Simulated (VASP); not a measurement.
Crystal: Ca4YB4.

```
Ca Y B
1.0
     4.87592    0.00000    0.00000
    -2.43796    4.22267    0.00000
     0.00000    0.00000    7.46606
Ca Y B
4 1 4
Direct
  0.33333 0.66667 0.75556
  0.66667 0.33333 0.24444
  0.33333 0.66667 0.26138
  0.66667 0.33333 0.73862
  0.00000 0.00000 0.00000
  0.50000 0.00000 0.50000
  0.00000 0.50000 0.50000
  0.50000 0.50000 0.50000
  0.00000 0.00000 0.50000
```

The cell was generated, and may not be a known phase.

```yaml
Program: VASP 6.6.1
Task: relaxation of cell and atoms
Functional: PBE
Potentials_or_basis: VASP PAW PBE potentials, release 64 (Ca_sv, Y_sv, B)
Cutoff: 600 eV
k_mesh: 6 × 6 × 4
Occupations: gaussian, width 0.1 eV
Spin: no spin polarisation
```

At the start: pressure 16.0 GPa; volume 17.08 Å³/atom.

Task: Where does the relaxation end?

Result: Over 16 steps the energy falls by 296.8 meV/atom and the volume is 23.25 Å³/atom (+36.1 %); space group P-3m1 (No. 164, to 0.1 Å) before, P6/mmm (No. 191, to 0.1 Å).

The path:
```tsv
step	energy change (eV)	largest force (eV/Å)	pressure (GPa)	volume (Å³)
1	0.0000	3.5368	16.04	153.72
2	-2.3556	0.4893	-0.33	194.58
3	-2.3860	0.3393	0.99	188.85
4	-2.3862	0.3623	0.78	189.60
5	-2.4313	0.2685	0.50	193.00
6	-2.5024	0.0715	-0.19	203.34
7	-2.5090	0.1032	-0.38	206.92
8	-2.5366	0.2398	0.20	205.68
9	-2.5501	0.4361	0.90	204.11
10	-2.5609	0.4468	0.91	204.46
11	-2.5908	0.4710	0.91	205.45
12	-2.6263	0.4918	0.90	207.22
13	-2.6544	0.3094	0.29	209.58
14	-2.6647	0.1283	-0.30	212.13
15	-2.6673	0.1044	-0.24	211.42
16	-2.6716	0.0308	-0.03	209.29
```

Final structure:
```yaml
crystal:
  lattice:
    - [5.62441, 0.00000, 0.00000]
    - [-2.81220, 4.87088, 0.00000]
    - [0.00000, 0.00000, 7.63938]
  atoms:
    - { symbol: Ca, position: [0.33333, 0.66667, 0.76946] }
    - { symbol: Ca, position: [0.66667, 0.33333, 0.23054] }
    - { symbol: Ca, position: [0.33333, 0.66667, 0.22993] }
    - { symbol: Ca, position: [0.66667, 0.33333, 0.77007] }
    - { symbol: Y, position: [0.00000, 0.00000, 0.00000] }
    - { symbol: B, position: [0.50000, 0.00000, 0.50000] }
    - { symbol: B, position: [0.00000, 0.50000, 0.50000] }
    - { symbol: B, position: [0.50000, 0.50000, 0.50000] }
    - { symbol: B, position: [0.00000, 0.00000, 0.50000] }
```

Caveat: the volume moved by over 15 % at a fixed basis, so the end points are rough; an odd number of electrons without spin polarisation forces a metal; a magnetic or distorted state may lie lower.

The PBE cell relaxation behind this (9 atoms in its input) took 77 min on one MPI rank of AMD EPYC 9R45 (Zen 5). Launch command: `mpirun -np 1 vasp_std > vasp.out`. The host was shared with other jobs, which can slow a run.
